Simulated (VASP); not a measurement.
# In (P6_3/mmc) in VASP: notebook

The runs below take In through single point, relaxation of cell and atoms, with PBEsol.

Program: VASP 6.6.1. These are calculated values, not measurements. Logs are shortened: lines on timing, memory, paths and dates and some standing lists are left out, and cuts for length are marked.

## (1) The cell of the first run

It takes space group P6_3/mmc (No. 194, hexagonal). Conventional cell: a = 3.367 Å, b = 3.367 Å, c = 5.262 Å, α = 90.00°, β = 90.00°, γ = 120.00°. In (site symmetry -6m2) has 12 In at 3.27 to 3.37 Å within 4.3 Å.

This isn't the form of In at room conditions, which is tetragonal.

## (2) Single point, PBEsol

INCAR

```
SYSTEM = In
PREC = Accurate
ENCUT = 500
EDIFF = 1E-6
ISMEAR = -1
SIGMA = 0.1
LREAL = .FALSE.
LASPH = .TRUE.
NELM = 120
ALGO = Normal
ISIF = 2
LWAVE = .FALSE.
LCHARG = .TRUE.
GGA = PS
LELF = .TRUE.
LVHAR = .TRUE.
NBANDS = 20
GGA_COMPAT = .FALSE.
```

KPOINTS

```
regular mesh
0
G
  6 6 3
  0 0 0
```

POSCAR

```
In
1.0
    3.3674709743     -0.0000002914      0.0000000000
   -1.6837352347      2.9163155560      0.0000000000
    0.0000000000      0.0000000000      5.2619196187
In
2
Direct
    0.3333333333      0.6666666667      0.2500000000
    0.6666666667      0.3333333333      0.7500000000
```

Potentials or basis: VASP PAW PBE potentials, release 64 (In_d).

Started as:

```console
$ cat potpaw_PBE.64/In_d/POTCAR > POTCAR
$ mpirun -np 1 vasp_std > vasp.out
```

OUTCAR:

```text
SYSTEM = In
   PREC = Accurate
   ENCUT = 500
   EDIFF = 1E-6
   ISMEAR = -1
   LREAL = .FALSE.
   LASPH = .TRUE.
   NELM = 120
   ISIF = 2
   GGA = PS

 ion  position               nearest neighbor table
   1  0.333  0.667  0.250-   2 3.27   2 3.27   2 3.27   2 3.27   2 3.27   2 3.27
   2  0.667  0.333  0.750-   1 3.27   1 3.27   1 3.27   1 3.27   1 3.27   1 3.27

  LATTYP: Found a hexagonal cell.
 ALAT       =     3.3674709743
 C/A-ratio  =     1.5625731176

  Lattice vectors:

 A1 = (   3.3674709743,  -0.0000002914,   0.0000000000)
 A2 = (  -1.6837352347,   2.9163155560,   0.0000000000)
 A3 = (   0.0000000000,   0.0000000000,   5.2619196187)

Analysis of symmetry for initial positions (statically):
=====================================================================
 Subroutine PRICEL returns:
 Original cell was already a primitive cell.

 Routine SETGRP: Setting up the symmetry group for a
 hexagonal supercell.

 Subroutine GETGRP returns: Found 24 space group operations
 (whereof 12 operations were pure point group operations)
 out of a pool of 24 trial point group operations.

The static configuration has the point symmetry D_3d.
 The point group associated with its full space group is D_6h.

Analysis of symmetry for dynamics (positions and initial velocities):
=====================================================================
 Subroutine PRICEL returns:
 Original cell was already a primitive cell.

 Routine SETGRP: Setting up the symmetry group for a
 hexagonal supercell.

 Subroutine GETGRP returns: Found 24 space group operations
 (whereof 12 operations were pure point group operations)
 out of a pool of 24 trial point group operations.

The dynamic configuration has the point symmetry D_3d.
 The point group associated with its full space group is D_6h.

 Subroutine INISYM returns: Found 24 space group operations
 (whereof 12 operations are pure point group operations),
 and found     1 'primitive' translations

----------------------------------------------------------------------------------------

                                     Primitive cell

  volume of cell :      51.6752

  direct lattice vectors                    reciprocal lattice vectors
     3.367470974 -0.000000291  0.000000000     0.296958773  0.171449193  0.000000000
    -1.683735235  2.916315556  0.000000000     0.000000030  0.342898438  0.000000000
     0.000000000  0.000000000  5.261919619     0.000000000  0.000000000  0.190044712

  length of vectors
     3.367470974  3.367470974  5.261919619     0.342898438  0.342898438  0.190044712

  position of ions in fractional coordinates (direct lattice)
     0.333333333  0.666666667  0.250000000
     0.666666667  0.333333333  0.750000000

  ion indices of the primitive-cell ions
   primitive index   ion index
                 1           1
                 2           2

----------------------------------------------------------------------------------------

 KPOINTS: regular mesh

Automatic generation of k-mesh.
 Grid dimensions read from file:
 generate k-points for:    6    6    3

 Generating k-lattice:

  Cartesian coordinates                     Fractional coordinates (reciprocal lattice)
     0.049493129  0.028574866  0.000000000     0.166666667  0.000000000  0.000000000
     0.000000005  0.057149740  0.000000000     0.000000000  0.166666667  0.000000000
     0.000000000  0.000000000  0.063348237     0.000000000  0.000000000  0.333333333

  Length of vectors
     0.057149740  0.057149740  0.063348237

  Shift w.r.t. Gamma in fractional coordinates (k-lattice)
     0.000000000  0.000000000  0.000000000

 Subroutine IBZKPT returns following result:
 ===========================================

 Found     14 irreducible k-points:

 Following reciprocal coordinates:
            Coordinates               Weight
  0.000000  0.000000  0.000000      1.000000
  0.166667  0.000000  0.000000      6.000000
  0.333333  0.000000  0.000000      6.000000
  0.500000 -0.000000  0.000000      3.000000
  0.166667  0.166667  0.000000      6.000000
  0.333333  0.166667  0.000000     12.000000
  0.333333  0.333333  0.000000      2.000000
  0.000000  0.000000  0.333333      2.000000
  0.166667  0.000000  0.333333     12.000000
  0.333333  0.000000  0.333333     12.000000
  0.500000 -0.000000  0.333333      6.000000
  0.166667  0.166667  0.333333     12.000000
  0.333333  0.166667  0.333333     24.000000
  0.333333  0.333333  0.333333      4.000000
   k-points           NKPTS =     14   k-points in BZ     NKDIM =     14   number of bands    NBANDS=     20
   number of dos      NEDOS =    301   number of ions     NIONS =      2
   total plane-waves  NPLWV =  31360
   dimension x,y,z NGX =    28 NGY =   28 NGZ =   40
   dimension x,y,z NGXF=    56 NGYF=   56 NGZF=   80
   ions per type =               2
   NGX,Y,Z   is equivalent  to a cutoff of  13.82, 13.82, 12.64 a.u.
   NGXF,Y,Z  is equivalent  to a cutoff of  27.65, 27.65, 25.28 a.u.
 SYSTEM =  In
   PREC   = accura    normal or accurate (medium, high low for compatibility)
   ISTART =      0    job   : 0-new  1-cont  2-samecut
   ICHARG =      2    charge: 1-file 2-atom 10-const
   ISPIN  =      1    spin polarized calculation?
   LNONCOLLINEAR =      F non collinear calculations
   LSORBIT =      F    spin-orbit coupling
   LASPH  =      T    aspherical Exc in radial PAW
   ENCUT  =  500.0 eV  36.75 Ry    6.06 a.u.   6.14  6.14  9.59*2*pi/ulx,y,z
   NELM   =    120;   NELMIN=  2; NELMDL= -5     # of ELM steps
   EDIFF  = 0.1E-05   stopping-criterion for ELM
   LREAL  =      F    real-space projection
   EDIFFG = 0.1E-04   stopping-criterion for IOM
   NSW    =      0    number of steps for IOM
   IBRION =     -1    ionic relax: 0-MD 1-quasi-New 2-CG
   NFREE  =      0    steps in history (QN), initial steepest desc. (CG)
   ISIF   =      2    stress and relaxation
   ISYM   =      2    0-nonsym 1-usesym 2-fastsym
   POTIM  = 0.5000    time-step for ionic-motion
   TEBEG  =    0.0;   TEEND  =   0.0 temperature during run
   PSTRESS=    0.0 pullay stress
   NELECT =      26.0000    total number of electrons
   NUPDOWN=      -1.0000    fix difference up-down
   EMIN   =  10.00;   EMAX   =-10.00  energy-range for DOS
   EFERMI =   0.00;   METHOD = LEGACY
   ISMEAR =    -1;   SIGMA  =   0.10  broadening in eV -4-tet -1-fermi 0-gaus
   EFERMI_NEDOS =   21; number of points for ismear=-14 and -15
   IALGO  =     38    algorithm
   IMIX   =      4    mixing-type and parameters
     AMIX     =   0.40;   BMIX     =  1.00
     AMIX_MAG =   1.60;   BMIX_MAG =  1.00
  volume/ion in A,a.u.               =      25.84       174.36
  Fermi-wavevector in a.u.,A,eV,Ry     =   1.302082  2.460579 23.067566  1.695418
  Thomas-Fermi vector in A             =   2.433174
   LORBIT       =      0    0 simple, 1 ext, 2 COOP (PROOUT), +10 PAW based schemes
   GGA     = PS    functional components
   LHFCALC =     F    Hartree Fock is set to
   AEXX    =    0.0000 exact exchange contribution
   IVDW    =     0    specifies the selected vdW correction
   LEPSILON=     F    determine dielectric tensor
   LRPA    =     F    only Hartree local field effects (RPA)
 non-spin polarized calculation
  energy-cutoff  :      500.00
  volume of cell :       51.68
 maximum number of plane-waves:      1328
 NGX is ok and might be reduce to    28

 number of electron      26.0000009 magnetization

 Free energy of the ion-electron system (eV)
  ---------------------------------------------------
  ext. energy  EPLUGINS =         0.00000000
  ---------------------------------------------------
  free energy    TOTEN  =        -5.98439045 eV

  energy without entropy =       -5.94687019  energy(sigma->0) =       -5.96563032

 E-fermi :   7.5250     XC(G=0): -10.4636

 val. band max:        7.2351494229   @ k =   0.3333   0.0000   0.3333
 cond. band min:       7.5630633693   @ k =   0.3333   0.1667   0.3333
 fundamental gap:      0.3279139464
 Fermi energy:         7.5250139115

 k-point     1 :       0.0000    0.0000    0.0000
  band No.  band energies     occupation
      1      -7.1344      2.00000
      2      -7.0253      2.00000
      3      -7.0111      2.00000
      4      -7.0111      2.00000
      5      -6.9755      2.00000
      6      -6.9755      2.00000
[... 12 lines left out ...]
     19      18.4389      0.00000
     20      19.3898      0.00000

 k-point     2 :       0.1667    0.0000    0.0000
  band No.  band energies     occupation
      1      -7.1301      2.00000
      2      -7.0480      2.00000
      3      -7.0092      2.00000
      4      -7.0021      2.00000
      5      -6.9766      2.00000
      6      -6.9421      2.00000
[... 12 lines left out ...]
     19      18.0593      0.00000
     20      19.7159      0.00000

 k-point     3 :       0.3333    0.0000    0.0000
  band No.  band energies     occupation
      1      -7.2077      2.00000
      2      -7.1043      2.00000
      3      -7.0563      2.00000
      4      -7.0362      2.00000
      5      -6.9356      2.00000
      6      -6.8655      2.00000
[... 12 lines left out ...]
     19      16.6571      0.00000
     20      18.1128      0.00000

 k-point     4 :       0.5000   -0.0000    0.0000
  band No.  band energies     occupation
      1      -7.2485      2.00000
      2      -7.1585      2.00000
      3      -7.0808      2.00000
      4      -7.0527      2.00000
      5      -6.8980      2.00000
      6      -6.8960      2.00000
[... 199 lines left out ...]
 k-point    13 :       0.3333    0.1667    0.3333
  band No.  band energies     occupation
      1      -7.1608      2.00000
      2      -7.1264      2.00000
      3      -7.0543      2.00000
      4      -7.0170      2.00000
      5      -6.9865      2.00000
      6      -6.8388      2.00000
[... 12 lines left out ...]
     19      17.8638      0.00000
     20      18.6336      0.00000

 k-point    14 :       0.3333    0.3333    0.3333
  band No.  band energies     occupation
      1      -7.1115      2.00000
      2      -7.1115      2.00000
      3      -7.0971      2.00000
      4      -6.9129      2.00000
      5      -6.9031      2.00000
      6      -6.9031      2.00000
[... 12 lines left out ...]
     19      16.1742      0.00000
     20      20.8566      0.00000

------------------------ aborting loop because EDIFF is reached ----------------------------------------

  FORCE on cell =-STRESS in cart. coord.  units (eV):
  Direction    XX          YY          ZZ          XY          YZ          ZX
  --------------------------------------------------------------------------------------
  -------------------------------------------------------------------------------------
  Total       -0.0153503     -0.0153503     -0.0129983     -0.0000000     -0.0000000      0.0000000
  in kB       -0.4759321     -0.4759321     -0.4030079     -0.0000000     -0.0000000      0.0000000
  external PRESSURE =      -0.4516240 kB  Pullay stress =       0.0000000 kB

 VOLUME and BASIS-vectors are now :
 -----------------------------------------------------------------------------
  energy-cutoff  :      500.00
  volume of cell :       51.68
      direct lattice vectors                 reciprocal lattice vectors
     3.367470974 -0.000000291  0.000000000     0.296958773  0.171449193  0.000000000
    -1.683735235  2.916315556  0.000000000     0.000000030  0.342898438  0.000000000
     0.000000000  0.000000000  5.261919619     0.000000000  0.000000000  0.190044712

 POSITION                                       TOTAL-FORCE (eV/Angst)
 -----------------------------------------------------------------------------------
      0.00000      1.94421      1.31548         0.000000      0.000000      0.000000
      1.68374      0.97210      3.94644        -0.000000      0.000000      0.000000
 -----------------------------------------------------------------------------------
    total drift:                                0.000000     -0.000000      0.000000

  FREE ENERGIE OF THE ION-ELECTRON SYSTEM (eV)
  ---------------------------------------------------
  free  energy   TOTEN  =        -5.9843904471 eV

  energy  without entropy=       -5.9468701915  energy(sigma->0) =       -5.96563032
```

Wall time 24 s (1 thread of Intel Xeon (Emerald Rapids), shared host); peak memory 0.17 GiB.

What came out:

* Free energy: -5.9844 eV
* Pressure: 0.0 GPa
* Band gap on the k mesh: zero (bands 13 and 14 overlap by 3.21 eV)

Levels at points of the mesh, in eV from the Fermi level:
| k point | band 10 | band 11 | band 12 | band 13 | band 14 | band 15 | band 16 | band 17 |
| --- | --- | --- | --- | --- | --- | --- | --- | --- |
| (0.00, 0.00, 0.00) | -14.25 | -9.68 | -3.88 | -3.32 | 7.80 | 7.80 | 9.78 | 9.78 |
| (0.50, 0.00, 0.00) | -14.22 | -5.15 | -4.38 | 0.49 | 0.74 | 0.88 | 3.00 | 3.62 |

Caveat: the k points lie up to 0.40 Å⁻¹ apart, too coarse for converged energies and pressures of a metal; the PAW data sets were made with another functional, which shifts forces and pressure a little; spin-orbit coupling is left out, which moves the levels of the heavy elements.

(Continued in part 2 of 2.)

The gap in the log of VASP goes by the Fermi energy; the results here count the filled bands.